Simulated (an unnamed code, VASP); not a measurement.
## BAs in VASP and in the unnamed code

```xyz
2
Lattice="0.0000 2.3423 2.3782 2.3423 0.0000 2.3782 2.3423 2.3423 0.0000" Properties=species:S:1:pos:R:3 pbc="T T T"
B     0.0000    0.0000    0.0000
As    1.1712    1.1712    1.1891
```

Alike in both runs: task single point; functional LDA; k mesh 8 × 8 × 8; no spin polarisation.

|  | VASP | unnamed code |
| --- | --- | --- |
| version | VASP 6.6.1 | unnamed code |
| potentials or method | VASP PAW LDA potentials, release 64 (B, As) | scalar-relativistic, plane waves, PAW |
| plane-wave cutoff (eV) | 500 | 420 |
| occupations | gaussian, width 0.01 eV | fixed |
| valence electrons in the cell | 8 | 18 |

```tsv
	VASP	unnamed code	unnamed code less VASP
gap on the k mesh at the Fermi level (eV)	0.98	0.99	+0.009
least direct gap on the mesh (eV)	3.22	3.23	+0.002
```

The unnamed code warns that its potentials were made for another functional, while VASP's fit it. LDA's correlation is that of Perdew and Zunger in VASP and of Perdew and Wang (1992) in the unnamed code. VASP's potentials hold 8 valence electrons a cell and the unnamed code's 18, so a difference there can come from the potentials and not from the codes.

How long it took:

- unnamed code: 4.2 s of wall time on 3 threads of an Intel Xeon at 2.6 GHz (Ice Lake), started by `dft run input.yaml --threads 3 --pin off --max-ram 6144MiB --backend cpu --events-out ev --progress --plain --runs-dir out`.

Each time is that of a single run on a shared host, so it is rough. A time includes anything else that the run computed. The unnamed code was a development build.
